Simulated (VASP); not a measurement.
Set up this calculation in VASP 6.6.1, as the native input.

```yaml
Task: single point
Functional: PBE
Potentials_or_basis: VASP PAW PBE potentials, release 64 (Si, Ge_d)
Cutoff: 520 eV
k_mesh: 4 × 2 × 4
Occupations: gaussian, width 0.1 eV
Spin: no spin polarisation
Dipole_correction: no
Further_INCAR_settings: ALGO = Normal; EDIFF = 1e-06; NBANDS = 76
```

The structure of SiGe2 lies in POSCAR:

```
SiGe2
1.0
    0.0000000000     -3.9983709732      0.0000000000
    7.9864612276      0.0000000000      0.0000000000
   -1.9966153069      1.9991854866      8.4848872852
Si Ge
4 8
Direct
    0.4609560507      0.3554780254      0.4219121015
    0.4609560507      0.8554780254      0.4219121015
    0.5390439493      0.1445219746      0.5780878985
    0.5390439493      0.6445219746      0.5780878985
    0.8789148162      0.3144574081      0.2578296323
    0.8789148162      0.8144574081      0.2578296323
    0.7928111362      0.0214055681      0.0856222725
    0.7928111362      0.5214055681      0.0856222725
    0.1210851838      0.1855425919      0.7421703677
    0.1210851838      0.6855425919      0.7421703677
    0.2071888638      0.4785944319      0.9143777275
    0.2071888638      0.9785944319      0.9143777275
```

One way to write it, as run:

INCAR

```
PREC = Accurate ; ENCUT = 520
EDIFF = 1E-6 ; ISMEAR = 0
SIGMA = 0.1 ; LREAL = False
LASPH = True ; NELM = 80
ALGO = Normal ; ISIF = 2
LWAVE = False ; LCHARG = False
GGA = PE ; NBANDS = 76
```

KPOINTS

```
regular mesh
0
Gamma
  4 2 4
```

Potentials or basis: VASP PAW PBE potentials, release 64 (Si, Ge_d).

Launch:

```console
$ cat potpaw_PBE.64/Si/POTCAR potpaw_PBE.64/Ge_d/POTCAR > POTCAR
$ mpirun -np 1 vasp_std > vasp.out
```

It gave:

* Pressure: 0.0 GPa
* Largest force: 0.014 eV/Å
* Band gap on the k mesh: 0.43 eV

Run time: 9.4 min on 1 thread of Intel Xeon 8481C, with other jobs on the host, peak memory 0.46 GiB.
